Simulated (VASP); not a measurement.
# I in VASP: notebook

Runs on I. Level: PBE. Tasks: single point, relaxation of cell and atoms.

Everything below comes from runs of VASP 6.6.1. Logs are shortened: lines on timing, memory, paths and dates and some standing lists are left out, and cuts for length are marked.

## 1. The cell of the first run

The structure is cubic, space group Fm-3m (No. 225). Conventional cell: a = 5.201 Å, b = 5.201 Å, c = 5.201 Å, α = 90.00°, β = 90.00°, γ = 90.00°. I (site symmetry m-3m) has 12 I at 3.68 Å within 4.8 Å.

## 2. Single point, PBE

Input file INCAR:

```
ALGO = Normal
EDIFF = 1E-6
ENCUT = 520
GGA = PE
ISIF = 2
ISMEAR = -1
LASPH = T
LCHARG = F
LREAL = F
LWAVE = F
NBANDS = 10
NELM = 60
PREC = Accurate
SIGMA = 0.08
```

Input file KPOINTS:

```
k-points
0
Gamma
  14 14 14
```

Input file POSCAR:

```
I
1.0
    0.0000000000      2.6005916629      2.6005916629
    2.6005916629      0.0000000000      2.6005916629
    2.6005916629      2.6005916629      0.0000000000
I
1
Direct
    0.0000000000      0.0000000000      0.0000000000
```

Potentials or basis: VASP PAW PBE potentials, release 64 (I).

Started as:

```
cat potpaw_PBE.64/I/POTCAR > POTCAR
mpirun -np 1 vasp_std > vasp.out
```

OUTCAR:

```text
EDIFF = 1E-6
   ENCUT = 520
   GGA = PE
   ISIF = 2
   ISMEAR = -1
   LASPH = T
   LREAL = F
   NELM = 60
   PREC = Accurate

 ion  position               nearest neighbor table
   1  0.000  0.000  0.000-

  LATTYP: Found a face centered cubic cell.
 ALAT       =     5.2011833258

  Lattice vectors:

 A1 = (   0.0000000000,   2.6005916629,   2.6005916629)
 A2 = (   2.6005916629,   0.0000000000,   2.6005916629)
 A3 = (   2.6005916629,   2.6005916629,   0.0000000000)

Analysis of symmetry for initial positions (statically):
=====================================================================
 Subroutine PRICEL returns:
 Original cell was already a primitive cell.

 Routine SETGRP: Setting up the symmetry group for a
 face centered cubic supercell.

 Subroutine GETGRP returns: Found 48 space group operations
 (whereof 48 operations were pure point group operations)
 out of a pool of 48 trial point group operations.

The static configuration has the point symmetry O_h .

Analysis of symmetry for dynamics (positions and initial velocities):
=====================================================================
 Subroutine PRICEL returns:
 Original cell was already a primitive cell.

 Routine SETGRP: Setting up the symmetry group for a
 face centered cubic supercell.

 Subroutine GETGRP returns: Found 48 space group operations
 (whereof 48 operations were pure point group operations)
 out of a pool of 48 trial point group operations.

The dynamic configuration has the point symmetry O_h .

 Subroutine INISYM returns: Found 48 space group operations
 (whereof 48 operations are pure point group operations),
 and found     1 'primitive' translations

----------------------------------------------------------------------------------------

                                     Primitive cell

  volume of cell :      35.1760

  direct lattice vectors                    reciprocal lattice vectors
     0.000000000  2.600591663  2.600591663    -0.192263940  0.192263940  0.192263940
     2.600591663  0.000000000  2.600591663     0.192263940 -0.192263940  0.192263940
     2.600591663  2.600591663  0.000000000     0.192263940  0.192263940 -0.192263940

  length of vectors
     3.677792000  3.677792000  3.677792000     0.333010913  0.333010913  0.333010913

  position of ions in fractional coordinates (direct lattice)
     0.000000000  0.000000000  0.000000000

  ion indices of the primitive-cell ions
   primitive index   ion index
                 1           1

----------------------------------------------------------------------------------------

 KPOINTS: k-points

Automatic generation of k-mesh.
 Grid dimensions read from file:
 generate k-points for:   14   14   14

 Generating k-lattice:

  Cartesian coordinates                     Fractional coordinates (reciprocal lattice)
    -0.013733139  0.013733139  0.013733139     0.071428571  0.000000000  0.000000000
     0.013733139 -0.013733139  0.013733139     0.000000000  0.071428571  0.000000000
     0.013733139  0.013733139 -0.013733139     0.000000000  0.000000000  0.071428571

  Length of vectors
     0.023786494  0.023786494  0.023786494

  Shift w.r.t. Gamma in fractional coordinates (k-lattice)
     0.000000000  0.000000000  0.000000000

 Subroutine IBZKPT returns following result:
 ===========================================

 Found    104 irreducible k-points:

 Following reciprocal coordinates:
            Coordinates               Weight
  0.000000  0.000000  0.000000      1.000000
  0.071429  0.000000  0.000000      8.000000
  0.142857  0.000000  0.000000      8.000000
  0.214286  0.000000  0.000000      8.000000
  0.285714  0.000000  0.000000      8.000000
  0.357143  0.000000  0.000000      8.000000
[... 16 lines left out ...]
  0.214286  0.142857  0.000000     24.000000
  0.285714  0.142857  0.000000     24.000000
 [... further k-points ...]
   k-points           NKPTS =    104   k-points in BZ     NKDIM =    104   number of bands    NBANDS=     10
   number of dos      NEDOS =    301   number of ions     NIONS =      1
   total plane-waves  NPLWV =  21952
   dimension x,y,z NGX =    28 NGY =   28 NGZ =   28
   dimension x,y,z NGXF=    56 NGYF=   56 NGZF=   56
   ions per type =               1
   NGX,Y,Z   is equivalent  to a cutoff of  12.66, 12.66, 12.66 a.u.
   NGXF,Y,Z  is equivalent  to a cutoff of  25.31, 25.31, 25.31 a.u.
 SYSTEM =  unknown system
   PREC   = accura    normal or accurate (medium, high low for compatibility)
   ISTART =      0    job   : 0-new  1-cont  2-samecut
   ICHARG =      2    charge: 1-file 2-atom 10-const
   ISPIN  =      1    spin polarized calculation?
   LNONCOLLINEAR =      F non collinear calculations
   LSORBIT =      F    spin-orbit coupling
   LASPH  =      T    aspherical Exc in radial PAW
   ENCUT  =  520.0 eV  38.22 Ry    6.18 a.u.   6.84  6.84  6.84*2*pi/ulx,y,z
   NELM   =     60;   NELMIN=  2; NELMDL= -5     # of ELM steps
   EDIFF  = 0.1E-05   stopping-criterion for ELM
   LREAL  =      F    real-space projection
   EDIFFG = 0.1E-04   stopping-criterion for IOM
   NSW    =      0    number of steps for IOM
   IBRION =     -1    ionic relax: 0-MD 1-quasi-New 2-CG
   NFREE  =      0    steps in history (QN), initial steepest desc. (CG)
   ISIF   =      2    stress and relaxation
   ISYM   =      2    0-nonsym 1-usesym 2-fastsym
   POTIM  = 0.5000    time-step for ionic-motion
   TEBEG  =    0.0;   TEEND  =   0.0 temperature during run
   PSTRESS=    0.0 pullay stress
   NELECT =       7.0000    total number of electrons
   NUPDOWN=      -1.0000    fix difference up-down
   EMIN   =  10.00;   EMAX   =-10.00  energy-range for DOS
   EFERMI =   0.00;   METHOD = LEGACY
   ISMEAR =    -1;   SIGMA  =   0.08  broadening in eV -4-tet -1-fermi 0-gaus
   EFERMI_NEDOS =   21; number of points for ismear=-14 and -15
   IALGO  =     38    algorithm
   IMIX   =      4    mixing-type and parameters
     AMIX     =   0.40;   BMIX     =  1.00
     AMIX_MAG =   1.60;   BMIX_MAG =  1.00
  volume/ion in A,a.u.               =      35.18       237.38
  Fermi-wavevector in a.u.,A,eV,Ry     =   0.955782  1.806165 12.429174  0.913519
  Thomas-Fermi vector in A             =   2.084650
   LORBIT       =      0    0 simple, 1 ext, 2 COOP (PROOUT), +10 PAW based schemes
   GGA     = PE    functional components
   LHFCALC =     F    Hartree Fock is set to
   AEXX    =    0.0000 exact exchange contribution
   IVDW    =     0    specifies the selected vdW correction
   LEPSILON=     F    determine dielectric tensor
   LRPA    =     F    only Hartree local field effects (RPA)
 non-spin polarized calculation
  energy-cutoff  :      520.00
  volume of cell :       35.18
 maximum number of plane-waves:       961
   NGX = 13   NGY = 13   NGZ = 13

 number of electron       6.9999999 magnetization

 Free energy of the ion-electron system (eV)
  ---------------------------------------------------
  ext. energy  EPLUGINS =         0.00000000
  ---------------------------------------------------
  free energy    TOTEN  =        -1.05471567 eV

  energy without entropy =       -1.02068252  energy(sigma->0) =       -1.03769909

 E-fermi :   4.4213     XC(G=0):  -9.0943

 val. band max:        4.4164644009   @ k =   0.2143   0.2143   0.0000
 cond. band min:       4.4563922341   @ k =  -0.2857   0.0714   0.0000
 fundamental gap:      0.0399278331
 Fermi energy:         4.4213066478

 k-point     1 :       0.0000    0.0000    0.0000
  band No.  band energies     occupation
      1      -8.9636      2.00000
      2       5.4056      0.00001
      3       5.4056      0.00001
      4       5.4056      0.00001
      5      11.5732      0.00000
      6      14.0718      0.00000
      7      14.0718      0.00000
      8      14.0718      0.00000
      9      16.2173      0.00000
     10      17.7955      0.00000

 k-point     2 :       0.0714    0.0000    0.0000
  band No.  band energies     occupation
      1      -8.9096      2.00000
      2       4.9910      0.00161
      3       5.3636      0.00002
      4       5.3636      0.00002
      5      11.8868      0.00000
      6      13.7622      0.00000
      7      14.1817      0.00000
      8      14.1817      0.00000
      9      16.8663      0.00000
     10      17.3285      0.00000

 k-point     3 :       0.1429    0.0000    0.0000
  band No.  band energies     occupation
      1      -8.7523      2.00000
      2       4.0098      1.98840
      3       5.2506      0.00006
      4       5.2506      0.00006
      5      12.1825      0.00000
      6      13.8127      0.00000
      7      14.4207      0.00000
      8      14.4207      0.00000
      9      16.7181      0.00000
     10      16.7181      0.00000

 k-point     4 :       0.2143    0.0000    0.0000
  band No.  band energies     occupation
      1      -8.5067      2.00000
      2       2.8428      2.00000
      3       5.0977      0.00043
      4       5.0977      0.00043
      5      11.8645      0.00000
      6      14.4685      0.00000
      7      14.4685      0.00000
      8      14.8205      0.00000
      9      16.6540      0.00000
     10      16.6540      0.00000

 k-point     5 :       0.2857    0.0000    0.0000
  band No.  band energies     occupation
      1      -8.2025      2.00000
      2       1.7179      2.00000
      3       4.9402      0.00304
      4       4.9402      0.00304
      5      11.4787      0.00000
      6      14.1822      0.00000
      7      14.1822      0.00000
      8      15.8797      0.00000
      9      16.9997      0.00000
     10      17.3141      0.00000

 k-point     6 :       0.3571    0.0000    0.0000
  band No.  band energies     occupation
      1      -7.8906      2.00000
      2       0.7783      2.00000
      3       4.8078      0.01583
      4       4.8078      0.01583
      5      11.1898      0.00000
      6      13.8425      0.00000
      7      13.8425      0.00000
      8      15.8524      0.00000
      9      17.9626      0.00000
     10      18.4009      0.00000
[... 183 lines left out ...]
 k-point    21 :      -0.0714    0.0714    0.0000
  band No.  band energies     occupation
      1      -8.8211      2.00000
      2       4.5035      0.52716
      3       5.1039      0.00039
      4       5.3794      0.00001
      5      12.2981      0.00000
      6      13.3730      0.00000
      7      14.2612      0.00000
      8      14.5713      0.00000
      9      16.4877      0.00000
     10      17.2322      0.00000

 k-point    22 :       0.1429    0.1429    0.0000
  band No.  band energies     occupation
      1      -8.6815      2.00000
      2       4.1525      1.93284
      3       4.8868      0.00592
      4       4.8868      0.00592
      5      12.4810      0.00000
      6      12.8256      0.00000
      7      15.0727      0.00000
      8      15.0727      0.00000
      9      15.2306      0.00000
     10      18.1349      0.00000

 k-point    23 :       0.2143    0.1429    0.0000
  band No.  band energies     occupation
      1      -8.4989      2.00000
      2       3.3830      2.00000
      3       4.6693      0.08626
      4       4.7280      0.04237
      5      12.1396      0.00000
      6      12.9199      0.00000
      7      14.6131      0.00000
      8      15.4604      0.00000
      9      16.1396      0.00000
     10      18.1272      0.00000

 k-point    24 :       0.2857    0.1429    0.0000
  band No.  band energies     occupation
      1      -8.2406      2.00000
      2       2.4005      2.00000
      3       4.4861      0.61585
      4       4.5240      0.43374
      5      11.8944      0.00000
      6      13.0672      0.00000
      7      14.3030      0.00000
      8      15.4725      0.00000
      9      17.4662      0.00000
     10      18.4453      0.00000

 [... further k-points ...]

------------------------ aborting loop because EDIFF is reached ----------------------------------------

  FORCE on cell =-STRESS in cart. coord.  units (eV):
  Direction    XX          YY          ZZ          XY          YZ          ZX
  --------------------------------------------------------------------------------------
  -------------------------------------------------------------------------------------
  Total       -0.0067632     -0.0067632     -0.0067632      0.0000000     -0.0000000      0.0000000
  in kB       -0.3080446     -0.3080446     -0.3080446      0.0000000     -0.0000000      0.0000000
  external PRESSURE =      -0.3080446 kB  Pullay stress =       0.0000000 kB

 VOLUME and BASIS-vectors are now :
 -----------------------------------------------------------------------------
  energy-cutoff  :      520.00
  volume of cell :       35.18
      direct lattice vectors                 reciprocal lattice vectors
     0.000000000  2.600591663  2.600591663    -0.192263940  0.192263940  0.192263940
     2.600591663  0.000000000  2.600591663     0.192263940 -0.192263940  0.192263940
     2.600591663  2.600591663  0.000000000     0.192263940  0.192263940 -0.192263940

 POSITION                                       TOTAL-FORCE (eV/Angst)
 -----------------------------------------------------------------------------------
      0.00000      0.00000      0.00000         0.000000      0.000000     -0.000000
 -----------------------------------------------------------------------------------
    total drift:                                0.000000      0.000000      0.000000

  FREE ENERGIE OF THE ION-ELECTRON SYSTEM (eV)
  ---------------------------------------------------
  free  energy   TOTEN  =        -1.0547156734 eV

  energy  without entropy=       -1.0206825158  energy(sigma->0) =       -1.03769909
```

It took 37 s on 1 thread of Intel Xeon 8259CL, shared host; peak memory 0.17 GiB.

What came out:

* Free energy: -1.0547 eV
* Pressure: 0.0 GPa
* Band gap on the k mesh: zero (an odd number of electrons rules out a gap without spin polarisation)

Caveat: spin-orbit coupling is left out, which moves the levels of the heavy elements; an odd number of electrons without spin polarisation forces a metal; a magnetic or distorted state may lie lower.

## 3. Relaxation of cell and atoms, PBE

This run uses another cell than the first one, of 14.76 Å³/atom.

Input file INCAR:

```
ALGO = Normal ; EDIFF = 1E-6
EDIFFG = -0.005 ; ENCUT = 600
GGA = PE ; IBRION = 2
ISIF = 3 ; ISMEAR = -1
LASPH = T ; LCHARG = F
LREAL = F ; LWAVE = F
NELM = 80 ; NSW = 100
PREC = Accurate ; SIGMA = 0.08
```

KPOINTS is that of step 2.

Input file POSCAR:

```
I
1.0
    0.0000000000      1.9469082034      1.9469082034
    1.9469082034      0.0000000000      1.9469082034
    1.9469082034      1.9469082034      0.0000000000
I
1
Direct
    0.0000000000      0.0000000000      0.0000000000
```

Potentials or basis: VASP PAW PBE potentials, release 64 (I).

Started as:

```
cat potpaw_PBE.64/I/POTCAR > POTCAR
mpirun -np 1 vasp_std > vasp.out
```

It took 2.2 min on 1 thread of Intel Xeon 8259CL, shared host; peak memory 0.15 GiB.

It converged, with:

- Free energy: -1.0525 eV
- Relaxed volume: 35.10 Å³/atom
- Relaxed cell: a = 3.675 Å, b = 3.675 Å, c = 3.675 Å, α = 60.00°, β = 60.00°, γ = 60.00°
- Space group after relaxing (to 0.1 Å): Fm-3m (No. 225)
- Energy gained by relaxing: 4983.7 meV/atom
- Ionic steps: 11
- Pressure after relaxing: 0.0 GPa
- Band gap on the k mesh: zero (an odd number of electrons rules out a gap without spin polarisation)

Step by step:
| step | energy change (eV) | largest force (eV/Å) | pressure (GPa) | volume (Å³) |
| --- | --- | --- | --- | --- |
| 1 | 0.0000 | 0.0000 | 181.52 | 14.76 |
| 2 | -4.3464 | 0.0000 | -1.11 | 87.04 |
| 3 | -4.3756 | 0.0000 | -1.26 | 83.03 |
| 4 | -4.4084 | 0.0000 | -1.38 | 78.99 |
| 5 | -4.9667 | 0.0000 | -1.55 | 38.33 |
| 6 | -4.5132 | 0.0000 | 20.76 | 24.70 |
| 7 | -4.9791 | 0.0000 | -0.89 | 36.73 |
| 8 | -4.9836 | 0.0000 | 0.11 | 34.95 |
| 9 | -4.9835 | 0.0000 | -0.24 | 35.48 |
| 10 | -4.9837 | 0.0000 | -0.05 | 35.24 |
| 11 | -4.9837 | 0.0000 | 0.02 | 35.10 |

Final structure:
```
I
1.0
     0.00000    2.59871    2.59871
     2.59871    0.00000    2.59871
     2.59871    2.59871    0.00000
I
1
Direct
  0.00000 0.00000 0.00000
```

Levels at points of the mesh, in eV from the Fermi level:
```tsv
k point	band 2	band 3	band 4	band 5	band 6	band 7
(0.00, 0.00, 0.00)	0.99	0.99	0.99	7.17	9.65	9.65
(0.50, 0.00, 0.00)	-4.52	0.27	0.27	6.54	9.10	9.10
(0.50, 0.50, 0.00)	-4.06	-1.14	-1.14	4.80	5.59	16.44
```

Caveat: the volume moved by over 15 % at a fixed basis, so the end points are rough; spin-orbit coupling is left out, which moves the levels of the heavy elements; an odd number of electrons without spin polarisation forces a metal; a magnetic or distorted state may lie lower.

## 4. Single point, PBE (x and y stretched by +2 %, z held)

Input file INCAR:

```
SYSTEM = I
PREC = Accurate
ENCUT = 520
EDIFF = 1E-6
ISMEAR = -1
SIGMA = 0.08
LREAL = .False.
LASPH = .True.
NELM = 60
ALGO = Normal
ISIF = 2
LWAVE = .False.
LCHARG = .False.
GGA = PE
NBANDS = 10
```

Input file KPOINTS:

```
regular mesh
0
Gamma
  14 14 14
  0 0 0
```

Input file POSCAR:

```
I
1.0
    0.0000000000      2.6526034961      2.6005916629
    2.6526034961      0.0000000000      2.6005916629
    2.6526034961      2.6526034961      0.0000000000
I
1
Direct
    0.0000000000      0.0000000000      0.0000000000
```

Started as:

```
cat potpaw_PBE.64/I/POTCAR > POTCAR
mpirun -np 1 vasp_std > vasp.out
```

Run time: 74 s. Hardware: 1 thread of Intel Xeon 8259CL, shared host; peak memory 0.22 GiB.

It converged, with:

| Quantity | Value |
| --- | --- |
| Free energy | -1.0517 eV |
| Pressure | -0.8 GPa |
| Band gap on the k mesh | zero (an odd number of electrons rules out a gap without spin polarisation) |

Stress tensor (GPa, compression positive):
```
-0.69  0.00  0.00
 0.00 -0.69  0.00
 0.00  0.00 -1.12
```

Levels at points of the mesh, in eV from the Fermi level:
| k point | band 2 | band 3 | band 4 | band 5 | band 6 | band 7 |
| --- | --- | --- | --- | --- | --- | --- |
| (0.00, 0.00, 0.00) | 0.91 | 0.91 | 0.91 | 6.94 | 9.61 | 9.61 |
| (0.50, 0.00, 0.00) | -4.23 | 0.18 | 0.31 | 6.54 | 9.01 | 9.27 |
| (0.50, 0.50, 0.00) | -3.76 | -1.15 | -1.15 | 4.88 | 5.68 | 16.06 |
| (0.50, 0.00, 0.50) | -3.82 | -1.08 | -0.96 | 4.98 | 5.78 | 15.97 |

Caveat: the cell differs from its parent crystal (x and y stretched by +2 %, z held); spin-orbit coupling is left out, which moves the levels of the heavy elements; an odd number of electrons without spin polarisation forces a metal; a magnetic or distorted state may lie lower.

## 5. Summary

```tsv
task	cell	cutoff (eV)	gap on the mesh (eV)	pressure (GPa)
single point	a = 3.678 Å, angles 60.0°, 1 atom	520	none	0.0
relaxation of cell and atoms	relaxed from a = 2.753 Å, angles 60.0°, 1 atom	600	none	0.0
single point	a = 3.715, b = 3.715, c = 3.751 Å, angles 59.7, 59.7, 60.7°, 1 atom	520	none	-0.8
```

Alike in all rows: level PBE; potentials or basis VASP PAW PBE potentials, release 64 (I); no spin polarisation; k mesh 14 × 14 × 14; smearing fermi-dirac 0.08 eV.

Caveats: spin-orbit coupling is left out, which moves the levels of the heavy elements; an odd number of electrons without spin polarisation forces a metal; a magnetic or distorted state may lie lower; the volume moved by over 15 % at a fixed basis, so the end points are rough (at least some runs).

Total energies depend on the potentials used, so only differences within one code and one set of settings carry meaning.

The gap in the log of VASP goes by the Fermi energy; the results here count the filled bands.